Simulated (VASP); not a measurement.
# HgTe (R3m) in VASP: a series of runs

Runs on HgTe. Level: PBEsol. Tasks: single point.

Everything below comes from runs of VASP 6.6.1. Logs are shortened: lines on timing, memory, paths and dates and some standing lists are left out, and cuts for length are marked.

### 1 The cell of the first run

Symmetry: R3m, No. 160, trigonal system. The conventional cell has a = 5.110 Å, b = 5.110 Å, c = 8.887 Å, α = 90.00°, β = 90.00°, γ = 120.00°. Within 2.9 Å of Hg (site symmetry 3m) lie 1 Te at 2.22 Å. Within 2.9 Å of Te (site symmetry 3m) lie 1 Hg at 2.22 Å.

### 2 Single point, PBEsol

INCAR

```
PREC = Accurate
ENCUT = 520
EDIFF = 1E-6
ISMEAR = 0
SIGMA = 0.15
LREAL = False
LASPH = True
NELM = 60
ALGO = Normal
ISIF = 2
LWAVE = False
LCHARG = True
GGA = PS
LELF = True
LVHAR = True
NBANDS = 16
```

KPOINTS

```
regular mesh
0
Gamma
  14 14 14
```

POSCAR

```
HgTe
1.0
   -0.6985780954      2.9147568810      2.9147568810
    2.9147568810     -0.6985780954      2.9147568810
    2.9147568810      2.9147568810     -0.6985780954
Hg Te
1 1
Direct
    0.0000000000      0.0000000000      0.0000000000
    0.7500000000      0.7500000000      0.7500000000
```

Potentials or basis: VASP PAW PBE potentials, release 64 (Hg, Te).

Launch:

```console
$ cat potpaw_PBE.64/Hg/POTCAR potpaw_PBE.64/Te/POTCAR > POTCAR
$ mpirun -np 1 vasp_std > vasp.out
```

OUTCAR:

```text
PREC = Accurate
   ENCUT = 520
   EDIFF = 1E-6
   ISMEAR = 0
   LREAL = False
   LASPH = True
   NELM = 60
   ISIF = 2
   GGA = PS

 ion  position               nearest neighbor table
   1  0.000  0.000  0.000-   2 2.22   2 3.04   2 3.04   2 3.04
   2  0.750  0.750  0.750-   1 2.22   1 3.04   1 3.04   1 3.04

  LATTYP: Found a trigonal (rhomboedric) cell.
 ALAT       =     4.1808643492
 COS(alpha) =     0.2530624440

  Lattice vectors:

 A1 = (  -0.6985780954,   2.9147568810,   2.9147568810)
 A2 = (   2.9147568810,  -0.6985780954,   2.9147568810)
 A3 = (   2.9147568810,   2.9147568810,  -0.6985780954)

Analysis of symmetry for initial positions (statically):
=====================================================================
 Subroutine PRICEL returns:
 Original cell was already a primitive cell.

 Routine SETGRP: Setting up the symmetry group for a
 trigonal (rhombohedral) supercell.

 Subroutine GETGRP returns: Found  6 space group operations
 (whereof  6 operations were pure point group operations)
 out of a pool of 12 trial point group operations.

The static configuration has the point symmetry C_3v.

Analysis of symmetry for dynamics (positions and initial velocities):
=====================================================================
 Subroutine PRICEL returns:
 Original cell was already a primitive cell.

 Routine SETGRP: Setting up the symmetry group for a
 trigonal (rhombohedral) supercell.

 Subroutine GETGRP returns: Found  6 space group operations
 (whereof  6 operations were pure point group operations)
 out of a pool of 12 trial point group operations.

The dynamic configuration has the point symmetry C_3v.

 Subroutine INISYM returns: Found  6 space group operations
 (whereof  6 operations are pure point group operations),
 and found     1 'primitive' translations

----------------------------------------------------------------------------------------

                                     Primitive cell

  volume of cell :      66.9905

  direct lattice vectors                    reciprocal lattice vectors
    -0.698578095  2.914756881  2.914756881    -0.119536352  0.157216289  0.157216289
     2.914756881 -0.698578095  2.914756881     0.157216289 -0.119536352  0.157216289
     2.914756881  2.914756881 -0.698578095     0.157216289  0.157216289 -0.119536352

  length of vectors
     4.180864349  4.180864349  4.180864349     0.252433878  0.252433878  0.252433878

  position of ions in fractional coordinates (direct lattice)
     0.000000000  0.000000000  0.000000000
     0.750000000  0.750000000  0.750000000

  ion indices of the primitive-cell ions
   primitive index   ion index
                 1           1
                 2           2

----------------------------------------------------------------------------------------

 KPOINTS: regular mesh

Automatic generation of k-mesh.
 Grid dimensions read from file:
 generate k-points for:   14   14   14

 Generating k-lattice:

  Cartesian coordinates                     Fractional coordinates (reciprocal lattice)
    -0.008538311  0.011229735  0.011229735     0.071428571  0.000000000 -0.000000000
     0.011229735 -0.008538311  0.011229735     0.000000000  0.071428571 -0.000000000
     0.011229735  0.011229735 -0.008538311    -0.000000000 -0.000000000  0.071428571

  Length of vectors
     0.018030991  0.018030991  0.018030991

  Shift w.r.t. Gamma in fractional coordinates (k-lattice)
     0.000000000  0.000000000  0.000000000

 Subroutine IBZKPT returns following result:
 ===========================================

 Found    288 irreducible k-points:

 Following reciprocal coordinates:
            Coordinates               Weight
  0.000000  0.000000  0.000000      1.000000
  0.071429  0.000000  0.000000      6.000000
  0.142857 -0.000000 -0.000000      6.000000
  0.214286 -0.000000 -0.000000      6.000000
  0.285714 -0.000000 -0.000000      6.000000
  0.357143  0.000000  0.000000      6.000000
[... 16 lines left out ...]
  0.214286  0.142857 -0.000000     12.000000
  0.285714  0.142857 -0.000000     12.000000
 [... further k-points ...]
   k-points           NKPTS =    288   k-points in BZ     NKDIM =    288   number of bands    NBANDS=     16
   number of dos      NEDOS =    301   number of ions     NIONS =      2
   total plane-waves  NPLWV =  32768
   dimension x,y,z NGX =    32 NGY =   32 NGZ =   32
   dimension x,y,z NGXF=    64 NGYF=   64 NGZF=   64
   ions per type =               1   1
   NGX,Y,Z   is equivalent  to a cutoff of  12.72, 12.72, 12.72 a.u.
   NGXF,Y,Z  is equivalent  to a cutoff of  25.45, 25.45, 25.45 a.u.
 SYSTEM =  unknown system
   PREC   = accura    normal or accurate (medium, high low for compatibility)
   ISTART =      0    job   : 0-new  1-cont  2-samecut
   ICHARG =      2    charge: 1-file 2-atom 10-const
   ISPIN  =      1    spin polarized calculation?
   LNONCOLLINEAR =      F non collinear calculations
   LSORBIT =      F    spin-orbit coupling
   LASPH  =      T    aspherical Exc in radial PAW
   ENCUT  =  520.0 eV  38.22 Ry    6.18 a.u.   7.77  7.77  7.77*2*pi/ulx,y,z
   NELM   =     60;   NELMIN=  2; NELMDL= -5     # of ELM steps
   EDIFF  = 0.1E-05   stopping-criterion for ELM
   LREAL  =      F    real-space projection
[... 7 lines left out ...]
   TEBEG  =    0.0;   TEEND  =   0.0 temperature during run
   PSTRESS=    0.0 pullay stress
   NELECT =      18.0000    total number of electrons
   NUPDOWN=      -1.0000    fix difference up-down
   EMIN   =  10.00;   EMAX   =-10.00  energy-range for DOS
   EFERMI =   0.00;   METHOD = LEGACY
   ISMEAR =     0;   SIGMA  =   0.15  broadening in eV -4-tet -1-fermi 0-gaus
   EFERMI_NEDOS =   21; number of points for ismear=-14 and -15
   IALGO  =     38    algorithm
   IMIX   =      4    mixing-type and parameters
     AMIX     =   0.40;   BMIX     =  1.00
     AMIX_MAG =   1.60;   BMIX_MAG =  1.00
  volume/ion in A,a.u.               =      33.50       226.04
  Fermi-wavevector in a.u.,A,eV,Ry     =   1.056399  1.996305 15.183815  1.115979
  Thomas-Fermi vector in A             =   2.191633
   LORBIT       =      0    0 simple, 1 ext, 2 COOP (PROOUT), +10 PAW based schemes
   GGA     = PS    functional components
   LHFCALC =     F    Hartree Fock is set to
   AEXX    =    0.0000 exact exchange contribution
   IVDW    =     0    specifies the selected vdW correction
   LEPSILON=     F    determine dielectric tensor
   LRPA    =     F    only Hartree local field effects (RPA)
 non-spin polarized calculation
 Gauss-broadening in eV      SIGMA  =   0.15
  energy-cutoff  :      520.00
  volume of cell :       66.99
 maximum number of plane-waves:      1829
   NGX = 15   NGY = 15   NGZ = 15

 number of electron      17.9999995 magnetization

 Free energy of the ion-electron system (eV)
  ---------------------------------------------------
  ext. energy  EPLUGINS =         0.00000000
  ---------------------------------------------------
  free energy    TOTEN  =        -2.22041277 eV

  energy without entropy =       -2.21687075  energy(sigma->0) =       -2.21864176

 E-fermi :   3.0379     XC(G=0):  -8.9370

 val. band max:        3.0262297035   @ k =   0.0000   0.0000   0.0000
 cond. band min:       3.1090746082   @ k =   0.3571   0.3571   0.3571
 fundamental gap:      0.0828449047
 Fermi energy:         3.0379077461

 k-point     1 :       0.0000    0.0000    0.0000
  band No.  band energies     occupation
      1      -9.7128      2.00000
      2      -5.1159      2.00000
      3      -4.9421      2.00000
      4      -4.9421      2.00000
      5      -4.0742      2.00000
      6      -4.0742      2.00000
[... 8 lines left out ...]
     15      12.8116      0.00000
     16      12.8116      0.00000

 k-point     2 :       0.0714    0.0000    0.0000
  band No.  band energies     occupation
      1      -9.6951      2.00000
      2      -5.1077      2.00000
      3      -4.9419      2.00000
      4      -4.9296      2.00000
      5      -4.0743      2.00000
      6      -4.0734      2.00000
[... 8 lines left out ...]
     15      12.3134      0.00000
     16      12.9270      0.00000

 k-point     3 :       0.1429   -0.0000   -0.0000
  band No.  band energies     occupation
      1      -9.6448      2.00000
      2      -5.0828      2.00000
      3      -4.9414      2.00000
      4      -4.8927      2.00000
      5      -4.0740      2.00000
      6      -4.0693      2.00000
[... 8 lines left out ...]
     15      11.7161      0.00000
     16      13.0266      0.00000

 k-point     4 :       0.2143   -0.0000   -0.0000
  band No.  band energies     occupation
      1      -9.5706      2.00000
      2      -5.0414      2.00000
      3      -4.9413      2.00000
      4      -4.8336      2.00000
      5      -4.0729      2.00000
      6      -4.0567      2.00000
[... 8 lines left out ...]
     15      11.4704      0.00000
     16      12.9131      0.00000

 k-point     5 :       0.2857   -0.0000   -0.0000
  band No.  band energies     occupation
      1      -9.4863      2.00000
      2      -4.9881      2.00000
      3      -4.9420      2.00000
      4      -4.7569      2.00000
      5      -4.0706      2.00000
      6      -4.0253      2.00000
[... 8 lines left out ...]
     15      11.4259      0.00000
     16      12.7318      0.00000

 k-point     6 :       0.3571    0.0000    0.0000
  band No.  band energies     occupation
      1      -9.4084      2.00000
      2      -4.9433      2.00000
      3      -4.9346      2.00000
      4      -4.6752      2.00000
      5      -4.0675      2.00000
      6      -3.9605      2.00000
[... 8 lines left out ...]
     15      11.4152      0.00000
     16      12.4624      0.00000

 k-point     7 :       0.4286   -0.0000   -0.0000
  band No.  band energies     occupation
      1      -9.3534      2.00000
      2      -4.9445      2.00000
      3      -4.8953      2.00000
      4      -4.6120      2.00000
      5      -4.0648      2.00000
      6      -3.8640      2.00000
[... 8 lines left out ...]
     15      11.3937      0.00000
     16      12.1505      0.00000

 k-point     8 :       0.5000   -0.0000   -0.0000
  band No.  band energies     occupation
      1      -9.3336      2.00000
      2      -4.9450      2.00000
      3      -4.8809      2.00000
      4      -4.5889      2.00000
      5      -4.0637      2.00000
      6      -3.8066      2.00000
[... 8 lines left out ...]
     15      11.3860      0.00000
     16      12.0356      0.00000

 k-point     9 :       0.0714    0.0714   -0.0000
  band No.  band energies     occupation
      1      -9.6816      2.00000
      2      -5.1067      2.00000
      3      -4.9355      2.00000
      4      -4.9221      2.00000
      5      -4.0783      2.00000
      6      -4.0756      2.00000
[... 8 lines left out ...]
     15      12.0456      0.00000
     16      12.6745      0.00000
[... 172 lines left out ...]
 k-point    19 :      -0.2143    0.0714    0.0000
  band No.  band energies     occupation
      1      -9.5453      2.00000
      2      -5.0152      2.00000
      3      -4.9335      2.00000
      4      -4.8306      2.00000
      5      -4.0647      2.00000
      6      -4.0403      2.00000
[... 8 lines left out ...]
     15      11.7986      0.00000
     16      13.5559      0.00000

 k-point    20 :      -0.1429    0.0714    0.0000
  band No.  band energies     occupation
      1      -9.6205      2.00000
      2      -5.0609      2.00000
      3      -4.9334      2.00000
      4      -4.8899      2.00000
      5      -4.0675      2.00000
      6      -4.0597      2.00000
[... 8 lines left out ...]
     15      12.1753      0.00000
     16      13.3497      0.00000

 k-point    21 :      -0.0714    0.0714    0.0000
  band No.  band energies     occupation
      1      -9.6735      2.00000
      2      -5.0923      2.00000
      3      -4.9356      2.00000
      4      -4.9242      2.00000
      5      -4.0708      2.00000
      6      -4.0687      2.00000
[... 8 lines left out ...]
     15      12.6369      0.00000
     16      12.7274      0.00000

 k-point    22 :       0.1429    0.1429   -0.0000
  band No.  band energies     occupation
      1      -9.5937      2.00000
      2      -5.0758      2.00000
      3      -4.9164      2.00000
      4      -4.8644      2.00000
      5      -4.0864      2.00000
      6      -4.0787      2.00000
[... 8 lines left out ...]
     15      12.5110      0.00000
     16      12.7189      0.00000

 k-point    23 :       0.2143    0.1429   -0.0000
  band No.  band energies     occupation
      1      -9.5270      2.00000
      2      -5.0441      2.00000
      3      -4.9082      2.00000
      4      -4.8132      2.00000
      5      -4.0883      2.00000
      6      -4.0755      2.00000
[... 8 lines left out ...]
     15      12.3692      0.00000
     16      12.9918      0.00000

 k-point    24 :       0.2857    0.1429   -0.0000
  band No.  band energies     occupation
      1      -9.4476      2.00000
      2      -4.9962      2.00000
      3      -4.9038      2.00000
      4      -4.7425      2.00000
      5      -4.0881      2.00000
      6      -4.0546      2.00000
[... 8 lines left out ...]
     15      12.1931      0.00000
     16      13.1915      0.00000

 [... further k-points ...]
[... 5 lines left out ...]
  --------------------------------------------------------------------------------------
  -------------------------------------------------------------------------------------
  Total        6.6940572      6.6940572      6.6940572      7.8126303      7.8126303      7.8126303
  in kB      160.0983958    160.0983958    160.0983958    186.8507456    186.8507456    186.8507456
  external PRESSURE =     160.0983958 kB  Pullay stress =       0.0000000 kB

 VOLUME and BASIS-vectors are now :
 -----------------------------------------------------------------------------
  energy-cutoff  :      520.00
  volume of cell :       66.99
      direct lattice vectors                 reciprocal lattice vectors
    -0.698578095  2.914756881  2.914756881    -0.119536352  0.157216289  0.157216289
     2.914756881 -0.698578095  2.914756881     0.157216289 -0.119536352  0.157216289
     2.914756881  2.914756881 -0.698578095     0.157216289  0.157216289 -0.119536352

 POSITION                                       TOTAL-FORCE (eV/Angst)
 -----------------------------------------------------------------------------------
      0.00000      0.00000      0.00000         5.136947      5.136947      5.136947
      3.84820      3.84820      3.84820        -5.136947     -5.136947     -5.136947
 -----------------------------------------------------------------------------------
    total drift:                               -0.000277     -0.000277     -0.000277

  FREE ENERGIE OF THE ION-ELECTRON SYSTEM (eV)
  ---------------------------------------------------
  free  energy   TOTEN  =        -2.2204127695 eV

  energy  without entropy=       -2.2168707540  energy(sigma->0) =       -2.21864176
```

It took 5 min on 1 thread of Intel Xeon Platinum 8488C (Sapphire Rapids), shared host; peak memory 0.43 GiB.

Results:

- Free energy: -2.2204 eV
- Pressure: 16.0 GPa
- Largest force: 8.897 eV/Å
- Band gap on the k mesh: zero (band 9 reaches 3.03 eV, above the bottom of band 10 at 2.65 eV)

Forces in eV/Å, atoms in the order of the input:
```
Hg   5.137  5.137  5.137
Te  -5.137 -5.137 -5.137
```

Caveat: the PAW data sets were made with another functional, which shifts forces and pressure a little; spin-orbit coupling is left out, which moves the levels of the heavy elements.

### 3 Single point, PBEsol

INCAR

```
PREC     = Accurate       # precision mode
ENCUT    = 520            # plane-wave cutoff, eV
EDIFF    = 1E-7           # SCF threshold, eV
ISMEAR   = 0              # smearing method
SIGMA    = 0.15           # smearing width, eV
LREAL    = False          # projectors in reciprocal space
LASPH    = True           # aspherical terms in the spheres
NELM     = 100            # most SCF steps
ALGO     = Normal         # electronic algorithm
ISIF     = 2              # what is computed and relaxed
LWAVE    = False          # write WAVECAR
LCHARG   = False          # write CHGCAR
GGA      = PS             # functional
NBANDS   = 16             # bands
```

KPOINTS is that of step 2.

POSCAR

```
HgTe
1.0
    0.7857430856      3.6604129110      3.6604129110
    3.6604129110      0.7857430856      3.6604129110
    3.6604129110      3.6604129110      0.7857430856
Hg Te
1 1
Direct
    0.0000000000      0.0000000000      0.0000000000
    0.7500000000      0.7500000000      0.7500000000
```

Potentials or basis: VASP PAW PBE potentials, release 64 (Hg, Te).

Launch:

```console
$ cat potpaw_PBE.64/Hg/POTCAR potpaw_PBE.64/Te/POTCAR > POTCAR
$ mpirun -np 1 vasp_std > vasp.out
```

It took 11 min on 1 thread of Intel Xeon Platinum 8488C (Sapphire Rapids), shared host; peak memory 0.48 GiB.

It converged, with:

* Free energy: -3.3599 eV
* Pressure: 9.0 GPa
* Largest force: 1.206 eV/Å
* Band gap on the k mesh: zero (band 9 reaches 3.72 eV, above the bottom of band 10 at 3.27 eV)

Forces in eV/Å, atoms in the order of the input:
```
Hg  -0.696 -0.696 -0.696
Te   0.696  0.696  0.696
```

Stress tensor (GPa, compression positive):
```
 9.00 -5.70 -5.70
-5.70  9.00 -5.70
-5.70 -5.70  9.00
```

Levels at points of the mesh, in eV from the Fermi level:
| k point | band 6 | band 7 | band 8 | band 9 | band 10 | band 11 | band 12 | band 13 |
| --- | --- | --- | --- | --- | --- | --- | --- | --- |
| (0.00, 0.00, 0.00) | -7.45 | -3.03 | -0.52 | 0.26 | 0.26 | 3.24 | 5.30 | 5.30 |
| (0.50, 0.00, 0.00) | -6.99 | -6.04 | -2.10 | -1.28 | -0.19 | 3.91 | 5.66 | 5.91 |
| (0.50, 0.50, 0.00) | -6.99 | -5.99 | -3.06 | -1.68 | 0.67 | 2.90 | 5.50 | 7.79 |
| (0.50, 0.50, 0.50) | -7.45 | -5.50 | -0.03 | -0.03 | 2.18 | 4.46 | 5.69 | 5.69 |

Caveat: the PAW data sets were made with another functional, which shifts forces and pressure a little; spin-orbit coupling is left out, which moves the levels of the heavy elements.
